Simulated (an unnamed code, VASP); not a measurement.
## One calculation of Cd, two programs

```xyz
2
Lattice="2.8819 0.0000 0.0000 -1.4409 2.4958 0.0000 0.0000 0.0000 5.6384" Properties=species:S:1:pos:R:3 pbc="T T T"
Cd    0.0000    1.6638    1.4096
Cd    1.4409    0.8319    4.2288
```

Alike in both runs: task single point; functional LDA; k mesh 6 × 6 × 3; occupations fermi-dirac, width 0.1 eV; no spin polarisation.

|  | VASP | unnamed code |
| --- | --- | --- |
| version | VASP 6.6.1 | unnamed code |
| potentials or method | VASP PAW LDA potentials, release 64 (Cd), cutoff 520 eV | plane waves (420 eV) with PAW, scalar-relativistic |
| valence electrons in the cell | 24 | 40 |

|  | VASP | unnamed code | unnamed code less VASP |
| --- | --- | --- | --- |
| pressure (GPa) | 0.7 | 0.0 | -0.69 |
| traceless stress, the component that is largest in VASP (GPa) | -1.15 | -0.86 | +0.295 |

LDA's correlation is that of Perdew and Zunger in VASP and of Perdew and Wang (1992) in the unnamed code. VASP's potentials hold 24 valence electrons a cell and the unnamed code's 40, so a difference there can come from the potentials and not from the codes.

The k mesh is coarse, so the values compare programs but aren't converged.

Cost of the runs:

- unnamed code: 0.91 s of wall time on 2 threads of an Intel Xeon Platinum 8375C (Ice Lake), started by `dft run input.yaml --threads 2 --pin off --max-ram 5120MiB --backend cpu --events-out ev --progress --plain --runs-dir out`.

Each run was timed once on a shared host, so it is rough. A run may also have computed things that aren't shown. The unnamed code was a development build. These times show the scale of the cost.
